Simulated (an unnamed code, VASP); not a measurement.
Two plane-wave programs on Ir

Contents of INCAR:

```
SYSTEM = Ir
PREC = Accurate ; ENCUT = 520
EDIFF = 1E-7 ; ISMEAR = -1
SIGMA = 0.1 ; LREAL = .FALSE.
LASPH = .TRUE. ; NELM = 100
ALGO = Normal ; ISIF = 2
LWAVE = .FALSE. ; LCHARG = .FALSE.
NBANDS = 10
```

Contents of KPOINTS:

```
regular mesh
0
G
  16 16 16
  0 0 0
```

File POSCAR:

```
Ir
1.0
   -1.5701416188      1.5701416188      1.5701416188
    1.5701416188     -1.5701416188      1.5701416188
    1.5701416188      1.5701416188     -1.5701416188
Ir
1
Direct
    0.0000000000      0.0000000000      0.0000000000
```

Input for the unnamed code:

```yaml
crystal:
  lattice:
    - [-1.5701416188, 1.5701416188, 1.5701416188]
    - [1.5701416188, -1.5701416188, 1.5701416188]
    - [1.5701416188, 1.5701416188, -1.5701416188]
  atoms:
    - { symbol: Ir, position: [0.0, 0.0, 0.0] }
hamiltonian:
  xc: lda
  pseudopotentials:
    kind: paw
    paw:
      Ir: "pseudopotentials/Ir.paw"
basis:
  ecutwfc: 420
  fft_grid_basis: typed
kpoints:
  mp_grid: { grid: [16, 16, 16], shift: [0, 0, 0] }
magnetization:
  spin_polarized: false
scf:
  occupations: { method: fermi_dirac, width: 0.1 }
  lower_state_search: "off"
output:
  stress: true
```

Alike in both runs: task single point; functional LDA; k mesh 16 × 16 × 16; occupations fermi-dirac, width 0.1 eV; no spin polarisation.

```csv
,VASP,unnamed code
version,VASP 6.6.1,unnamed code
potentials or method,"VASP PAW LDA potentials, release 64 (Ir), cutoff 520 eV","plane waves (420 eV) with PAW, scalar-relativistic"
valence electrons in the cell,9,17
```

```csv
,VASP,unnamed code,unnamed code less VASP
pressure (GPa),-21.1,-22.7,-1.58
```

LDA's correlation is that of Perdew and Zunger in VASP and of Perdew and Wang (1992) in the unnamed code. VASP's potentials hold 9 valence electrons a cell and the unnamed code's 17, so a difference there can come from the potentials and not from the codes.

Neither program's run includes spin-orbit coupling.

How long it took:

|  | unnamed code | VASP |
| --- | --- | --- |
| wall time | 0.92 s | not given |
| run on | 2 threads | 1 core |
| processor | Arm Neoverse V1 | AMD EPYC 7R13 |
| launch command | not recorded | `mpirun -np 1 vasp_std > vasp.out` |

Each time is that of a single run on a host shared with other jobs, which can slow it. A time includes anything else that the run computed. The unnamed code was a development build. These times show the scale of the cost.
